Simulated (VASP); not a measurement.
# Au (Fm-3m) in VASP: further runs

The runs below take Au through single point, relaxation of cell and atoms, with RPBE.

Everything below comes from runs of VASP 6.6.1. Logs are shortened: lines on timing, memory, paths and dates and some standing lists are left out, and cuts for length are marked.

## 1. The cell of the first run

It takes space group Fm-3m (No. 225, cubic). Conventional cell: a = 4.198 Å, b = 4.198 Å, c = 4.198 Å, α = 90.00°, β = 90.00°, γ = 90.00°. Within 3.9 Å of Au (site symmetry m-3m) lie 12 Au at 2.97 Å.

## 2. Single point, RPBE, non-collinear spin, zero start, spin-orbit coupling

INCAR reads:

```
SYSTEM = Au
ALGO     = Normal         ! electronic algorithm
EDIFF    = 1E-6           ! SCF threshold, eV
ENCUT    = 500            ! plane-wave cutoff, eV
GGA      = RP             ! functional
GGA_COMPAT= .FALSE.      
ISIF     = 2              ! what is computed and relaxed
ISMEAR   = -1             ! smearing method
LASPH    = .TRUE.         ! aspherical terms in the spheres
LCHARG   = .TRUE.         ! write CHGCAR
LMAXMIX  = 4              ! l up to which the mixer works
LORBIT   = 11             ! projections on sites
LORBMOM  = .TRUE.       
LREAL    = .FALSE.        ! projectors in reciprocal space
LSORBIT  = .TRUE.         ! spin-orbit coupling
LVHAR    = .TRUE.       
LWAVE    = .FALSE.        ! write WAVECAR
MAGMOM   = 0 0 0          ! initial moments
NBANDS   = 22             ! bands
NELM     = 200            ! most SCF steps
PREC     = Accurate       ! precision mode
SIGMA    = 0.1            ! smearing width, eV
```

KPOINTS reads:

```
k-points
0
G
  13 13 13
  0 0 0
```

POSCAR reads:

```
Au
1.0
    0.0000000000      2.0989402630      2.0989402630
    2.0989402630      0.0000000000      2.0989402630
    2.0989402630      2.0989402630      0.0000000000
Au
1
Direct
    0.0000000000      0.0000000000      0.0000000000
```

Potentials or basis: VASP PAW PBE potentials, release 64 (Au).

Started as:

```console
$ cat potpaw_PBE.64/Au/POTCAR > POTCAR
$ mpirun -np 1 vasp_ncl > vasp.out
```

OUTCAR:

```text
SYSTEM = Au
   EDIFF = 1E-6
   ENCUT = 500
   GGA = RP
   ISIF = 2
   ISMEAR = -1
   LASPH = .TRUE.
   LORBIT = 11
   LREAL = .FALSE.
   LSORBIT = .TRUE.
   NELM = 200
   PREC = Accurate

 ion  position               nearest neighbor table
   1  0.000  0.000  0.000-

  LATTYP: Found a face centered cubic cell.
 ALAT       =     4.1978805260

  Lattice vectors:

 A1 = (   0.0000000000,   2.0989402630,   2.0989402630)
 A2 = (   2.0989402630,   0.0000000000,   2.0989402630)
 A3 = (   2.0989402630,   2.0989402630,   0.0000000000)

Analysis of symmetry for initial positions (statically):
=====================================================================
 Subroutine PRICEL returns:
 Original cell was already a primitive cell.

 Routine SETGRP: Setting up the symmetry group for a
 face centered cubic supercell.

 Subroutine GETGRP returns: Found 48 space group operations
 (whereof 48 operations were pure point group operations)
 out of a pool of 48 trial point group operations.

The static configuration has the point symmetry O_h .

Analysis of symmetry for dynamics (positions and initial velocities):
=====================================================================
 Subroutine PRICEL returns:
 Original cell was already a primitive cell.

 Routine SETGRP: Setting up the symmetry group for a
 face centered cubic supercell.

 Subroutine GETGRP returns: Found 48 space group operations
 (whereof 48 operations were pure point group operations)
 out of a pool of 48 trial point group operations.

The dynamic configuration has the point symmetry O_h .

Analysis of structural, dynamic, and magnetic symmetry:
=====================================================================
 Subroutine PRICEL returns:
 Original cell was already a primitive cell.

 Routine SETGRP: Setting up the symmetry group for a
 face centered cubic supercell.

 Subroutine GETGRP returns: Found 48 space group operations
 (whereof 48 operations were pure point group operations)
 out of a pool of 48 trial point group operations.

The overall configuration has the point symmetry O_h .

 Subroutine INISYM returns: Found 48 space group operations
 (whereof 48 operations are pure point group operations),
 and found     1 'primitive' translations

----------------------------------------------------------------------------------------

                                     Primitive cell

  volume of cell :      18.4940

  direct lattice vectors                    reciprocal lattice vectors
     0.000000000  2.098940263  2.098940263    -0.238215450  0.238215450  0.238215450
     2.098940263  0.000000000  2.098940263     0.238215450 -0.238215450  0.238215450
     2.098940263  2.098940263  0.000000000     0.238215450  0.238215450 -0.238215450

  length of vectors
     2.968349787  2.968349787  2.968349787     0.412601263  0.412601263  0.412601263

  position of ions in fractional coordinates (direct lattice)
     0.000000000  0.000000000  0.000000000

  ion indices of the primitive-cell ions
   primitive index   ion index
                 1           1

----------------------------------------------------------------------------------------

 KPOINTS: k-points

Automatic generation of k-mesh.
 Grid dimensions read from file:
 generate k-points for:   13   13   13

 Generating k-lattice:

  Cartesian coordinates                     Fractional coordinates (reciprocal lattice)
    -0.018324265  0.018324265  0.018324265     0.076923077  0.000000000  0.000000000
     0.018324265 -0.018324265  0.018324265     0.000000000  0.076923077  0.000000000
     0.018324265  0.018324265 -0.018324265     0.000000000  0.000000000  0.076923077

  Length of vectors
     0.031738559  0.031738559  0.031738559

  Shift w.r.t. Gamma in fractional coordinates (k-lattice)
     0.000000000  0.000000000  0.000000000

 Subroutine IBZKPT returns following result:
 ===========================================
[... 46 lines left out ...]
   ENCUT  =  500.0 eV  36.75 Ry    6.06 a.u.   5.41  5.41  5.41*2*pi/ulx,y,z
   NELM   =    200;   NELMIN=  2; NELMDL= -5     # of ELM steps
   EDIFF  = 0.1E-05   stopping-criterion for ELM
   LREAL  =      F    real-space projection
   EDIFFG = 0.1E-04   stopping-criterion for IOM
   NSW    =      0    number of steps for IOM
   IBRION =     -1    ionic relax: 0-MD 1-quasi-New 2-CG
   NFREE  =      0    steps in history (QN), initial steepest desc. (CG)
   ISIF   =      2    stress and relaxation
   ISYM   =      2    0-nonsym 1-usesym 2-fastsym
   POTIM  = 0.5000    time-step for ionic-motion
   TEBEG  =    0.0;   TEEND  =   0.0 temperature during run
   PSTRESS=    0.0 pullay stress
   NELECT =      11.0000    total number of electrons
   NUPDOWN=      -1.0000    fix difference up-down
   EMIN   =  10.00;   EMAX   =-10.00  energy-range for DOS
   EFERMI =   0.00;   METHOD = LEGACY
   ISMEAR =    -1;   SIGMA  =   0.10  broadening in eV -4-tet -1-fermi 0-gaus
   EFERMI_NEDOS =   21; number of points for ismear=-14 and -15
   IALGO  =     38    algorithm
   IMIX   =      4    mixing-type and parameters
     AMIX     =   0.40;   BMIX     =  1.00
     AMIX_MAG =   1.60;   BMIX_MAG =  1.00
  volume/ion in A,a.u.               =      18.49       124.80
  Fermi-wavevector in a.u.,A,eV,Ry     =   1.376773  2.601724 25.789893  1.895504
  Thomas-Fermi vector in A             =   2.501987
   LORBIT       =     11    0 simple, 1 ext, 2 COOP (PROOUT), +10 PAW based schemes
   GGA     = RP    functional components
   LHFCALC =     F    Hartree Fock is set to
   AEXX    =    0.0000 exact exchange contribution
   IVDW    =     0    specifies the selected vdW correction
   LEPSILON=     F    determine dielectric tensor
   LRPA    =     F    only Hartree local field effects (RPA)
  energy-cutoff  :      500.00
  volume of cell :       18.49
 maximum number of plane-waves:       990
 NGX is ok and might be reduce to    24

 number of electron      10.9999999 magnetization       0.0000000     -0.0000000      0.0000000

 number of electron      10.9999999 magnetization      -0.0000000     -0.0000000     -0.0000000

 number of electron      10.9999999 magnetization       0.0000000      0.0000000      0.0000000

 Free energy of the ion-electron system (eV)
  ---------------------------------------------------
  ext. energy  EPLUGINS =         0.00000000
  ---------------------------------------------------
  free energy    TOTEN  =        -2.92129990 eV

  energy without entropy =       -2.91068057  energy(sigma->0) =       -2.91599023

 E-fermi :   8.4163     XC(G=0): -12.1476

 val. band max:        8.3985040420   @ k =   0.4615   0.3077   0.0000
 cond. band min:       8.4679084458   @ k =   0.4615   0.3846   0.0000
 fundamental gap:      0.0694044039
 Fermi energy:         8.4163030798

 k-point     1 :       0.0000    0.0000    0.0000
  band No.  band energies     occupation
      1      -0.7098      1.00000
      2      -0.7098      1.00000
      3       3.3279      1.00000
      4       3.3279      1.00000
      5       3.3279      1.00000
      6       3.3279      1.00000
[... 589 lines left out ...]
     21      32.3898      0.00000
     22      32.3901      0.00000

 [... further k-points ...]

------------------------ aborting loop because EDIFF is reached ----------------------------------------

  FORCE on cell =-STRESS in cart. coord.  units (eV):
  Direction    XX          YY          ZZ          XY          YZ          ZX
  --------------------------------------------------------------------------------------
  -------------------------------------------------------------------------------------
  Total       -0.1509063     -0.1509063     -0.1509063      0.0000000      0.0000000     -0.0000000
  in kB      -13.0733758    -13.0733758    -13.0733758      0.0000000      0.0000000     -0.0000000
  external PRESSURE =     -13.0733758 kB  Pullay stress =       0.0000000 kB

 VOLUME and BASIS-vectors are now :
 -----------------------------------------------------------------------------
  energy-cutoff  :      500.00
  volume of cell :       18.49
      direct lattice vectors                 reciprocal lattice vectors
     0.000000000  2.098940263  2.098940263    -0.238215450  0.238215450  0.238215450
     2.098940263  0.000000000  2.098940263     0.238215450 -0.238215450  0.238215450
     2.098940263  2.098940263  0.000000000     0.238215450  0.238215450 -0.238215450

 POSITION                                       TOTAL-FORCE (eV/Angst)
 -----------------------------------------------------------------------------------
      0.00000      0.00000      0.00000         0.000000      0.000000      0.000000
 -----------------------------------------------------------------------------------
    total drift:                               -0.000000      0.000000     -0.000000

  FREE ENERGIE OF THE ION-ELECTRON SYSTEM (eV)
  ---------------------------------------------------
  free  energy   TOTEN  =        -2.9212998973 eV

  energy  without entropy=       -2.9106805678  energy(sigma->0) =       -2.91599023

 orbital moment (x)

 # of ion     p       d       tot
 ----------------------------------------
  1         0.000   0.000   0.000
 ----------------------------------------
            0.000   0.000   0.000

 orbital moment (y)

 # of ion     p       d       tot
 ----------------------------------------
  1         0.000   0.000   0.000
 ----------------------------------------
            0.000   0.000   0.000

 orbital moment (z)

 # of ion     p       d       tot
 ----------------------------------------
  1         0.000   0.000   0.000
 ----------------------------------------
            0.000   0.000   0.000

 Spin-Orbit-Coupling matrix elements

 Ion:    1  E_soc:     -0.5619082
 l=   1
     0.0000000    -0.0227658    -0.0227658
    -0.0227658     0.0000000    -0.0227658
    -0.0227658    -0.0227658     0.0000000
 l=   2
     0.0000000    -0.0154170     0.0000000    -0.0154170    -0.0554686
    -0.0154170     0.0000000    -0.0416014    -0.0154170    -0.0138671
     0.0000000    -0.0416014     0.0000000    -0.0416014     0.0000000
    -0.0154170    -0.0154170    -0.0416014     0.0000000    -0.0138671
    -0.0554686    -0.0138671     0.0000000    -0.0138671     0.0000000
 l=   3
     0.0000000     0.0000000     0.0000000     0.0000000     0.0000000     0.0000000     0.0000000
     0.0000000     0.0000000     0.0000000     0.0000000     0.0000000     0.0000000     0.0000000
     0.0000000     0.0000000     0.0000000     0.0000000     0.0000000     0.0000000     0.0000000
     0.0000000     0.0000000     0.0000000     0.0000000     0.0000000     0.0000000     0.0000000
     0.0000000     0.0000000     0.0000000     0.0000000     0.0000000     0.0000000     0.0000000
     0.0000000     0.0000000     0.0000000     0.0000000     0.0000000     0.0000000     0.0000000
     0.0000000     0.0000000     0.0000000     0.0000000     0.0000000     0.0000000     0.0000000

 total charge

# of ion       s       p       d       tot
------------------------------------------
    1        0.516   0.310   8.742   9.567

 magnetization (x)

# of ion       s       p       d       tot
------------------------------------------
    1       -0.000   0.000   0.000  -0.000

 magnetization (y)

# of ion       s       p       d       tot
------------------------------------------
    1       -0.000   0.000   0.000  -0.000

 magnetization (z)

# of ion       s       p       d       tot
------------------------------------------
    1        0.000  -0.000   0.000  -0.000
```

Run time: 96 s. Hardware: 1 thread of Intel Xeon 8481C, shared host; peak memory 0.22 GiB.

Results:

```
Free energy                                           : -2.9213 eV
Pressure                                              : -1.3 GPa
Net moment                                            : 0.00 μB per cell
Valence electrons inside the program's atomic spheres : Au 9.57
```

Moments on the atoms (μB; x, y, z):
```
Au  0.00 0.00 0.00
```

Caveat: the PAW data sets were made with another functional, which shifts forces and pressure a little.

## 3. Relaxation of cell and atoms, RPBE

This run uses another cell than the first one, of 16.96 Å³/atom.

INCAR reads:

```
SYSTEM = Au
ALGO = Normal
EDIFF = 1E-7
EDIFFG = -0.01
ENCUT = 500
GGA = RP
GGA_COMPAT = .FALSE.
IBRION = 2
ISIF = 3
ISMEAR = -1
LASPH = .TRUE.
LCHARG = .FALSE.
LREAL = .FALSE.
LWAVE = .FALSE.
NELM = 120
NELMIN = 4
NSW = 80
PREC = Accurate
SIGMA = 0.1
```

KPOINTS is that of step 2.

POSCAR reads:

```
Au
1.0
    0.0000000000      2.0391200000      2.0391200000
    2.0391200000      0.0000000000      2.0391200000
    2.0391200000      2.0391200000      0.0000000000
Au
1
Direct
    0.0000000000      0.0000000000      0.0000000000
```

Potentials or basis: VASP PAW PBE potentials, release 64 (Au).

Started as:

```console
$ cat potpaw_PBE.64/Au/POTCAR > POTCAR
$ mpirun -np 1 vasp_std > vasp.out
```

OUTCAR:

```text
SYSTEM = Au
   EDIFF = 1E-7
   EDIFFG = -0.01
   ENCUT = 500
   GGA = RP
   IBRION = 2
   ISIF = 3
   ISMEAR = -1
   LASPH = .TRUE.
   LREAL = .FALSE.
   NELM = 120
   NELMIN = 4
   NSW = 80
   PREC = Accurate

 ion  position               nearest neighbor table
   1  0.000  0.000  0.000-

  LATTYP: Found a face centered cubic cell.
 ALAT       =     4.0782400000

  Lattice vectors:

 A1 = (   0.0000000000,   2.0391200000,   2.0391200000)
 A2 = (   2.0391200000,   0.0000000000,   2.0391200000)
 A3 = (   2.0391200000,   2.0391200000,   0.0000000000)

Analysis of symmetry for initial positions (statically):
=====================================================================
 Subroutine PRICEL returns:
 Original cell was already a primitive cell.

 Routine SETGRP: Setting up the symmetry group for a
 face centered cubic supercell.

 Subroutine GETGRP returns: Found 48 space group operations
 (whereof 48 operations were pure point group operations)
 out of a pool of 48 trial point group operations.

The static configuration has the point symmetry O_h .

Analysis of symmetry for dynamics (positions and initial velocities):
=====================================================================
 Subroutine PRICEL returns:
 Original cell was already a primitive cell.
[... 165 lines left out ...]
  external PRESSURE =     131.9263028 kB  Pullay stress =       0.0000000 kB
[... 92 lines left out ...]
--------------------------------------- Ionic step        4  -------------------------------------------

 number of electron      10.9999999 magnetization

 Free energy of the ion-electron system (eV)
  ---------------------------------------------------
  ext. energy  EPLUGINS =         0.00000000
  ---------------------------------------------------
  free energy    TOTEN  =        -2.64084453 eV

  energy without entropy =       -2.63028479  energy(sigma->0) =       -2.63556466

 E-fermi :   8.4032     XC(G=0): -12.1411

 val. band max:        8.3579548674   @ k =   0.4615   0.3077   0.0000
 cond. band min:       8.4158969169   @ k =  -0.4615   0.0769   0.0000
 fundamental gap:      0.0579420495
 Fermi energy:         8.4032180278

 k-point     1 :       0.0000    0.0000    0.0000
  band No.  band energies     occupation
      1      -0.7007      2.00000
      2       4.0035      2.00000
      3       4.0035      2.00000
      4       4.0035      2.00000
      5       5.3064      2.00000
      6       5.3064      2.00000
      7      22.8814      0.00000
      8      26.4445      0.00000
      9      26.4445      0.00000
[... 265 lines left out ...]
 k-point    24 :       0.4615    0.1538    0.0000
  band No.  band energies     occupation
      1       2.1696      2.00000
      2       3.7476      2.00000
      3       4.4515      2.00000
      4       4.4883      2.00000
      5       6.3752      2.00000
      6       7.9981      1.96579
      7      13.2186      0.00000
      8      22.1118      0.00000
      9      23.0307      0.00000

 [... further k-points ...]

------------------------ aborting loop because EDIFF is reached ----------------------------------------

  FORCE on cell =-STRESS in cart. coord.  units (eV):
  Direction    XX          YY          ZZ          XY          YZ          ZX
  --------------------------------------------------------------------------------------
  -------------------------------------------------------------------------------------
  Total       -0.0047000     -0.0047000     -0.0047000      0.0000000      0.0000000      0.0000000
  in kB       -0.4074860     -0.4074860     -0.4074860      0.0000000      0.0000000      0.0000000
  external PRESSURE =      -0.4074860 kB  Pullay stress =       0.0000000 kB
[... 16 lines left out ...]
  FREE ENERGIE OF THE ION-ELECTRON SYSTEM (eV)
  ---------------------------------------------------
  free  energy   TOTEN  =        -2.6408445326 eV

  energy  without entropy=       -2.6302847892  energy(sigma->0) =       -2.63556466

 reached required accuracy - stopping structural energy minimisation
```

It took 56 s on 1 thread of Intel Xeon (Emerald Rapids), shared host; peak memory 0.16 GiB.

What came out:

```
Free energy                           : -2.6408 eV
Relaxed volume                        : 18.48 Å³/atom
Relaxed cell                          : a = 2.968 Å, b = 2.968 Å, c = 2.968 Å, α = 60.00°, β = 60.00°, γ = 60.00°
Space group after relaxing (to 0.1 Å) : Fm-3m (No. 225)
Energy gained by relaxing             : 56.2 meV/atom
Ionic steps                           : 4
Pressure after relaxing               : 0.0 GPa
Band gap on the k mesh                : zero (an odd number of electrons rules out a gap without spin polarisation)
```

Step by step:
```csv
step,energy change (eV),largest force (eV/Å),pressure (GPa),volume (Å³)
1,0.0000,0.0000,13.19,16.96
2,0.0145,0.0000,-9.28,20.62
3,-0.0562,0.0000,-0.23,18.51
4,-0.0562,0.0000,-0.04,18.48
```

Final structure:
```xyz
1
Lattice="0.0000 2.0984 2.0984 2.0984 0.0000 2.0984 2.0984 2.0984 0.0000" Properties=species:S:1:pos:R:3 pbc="T T T"
Au    0.0000    0.0000    0.0000
```

Caveat: the PAW data sets were made with another functional, which shifts forces and pressure a little; spin-orbit coupling is left out, which moves the levels of the heavy elements.

The gap in the log of VASP goes by the Fermi energy; the results here count the filled bands.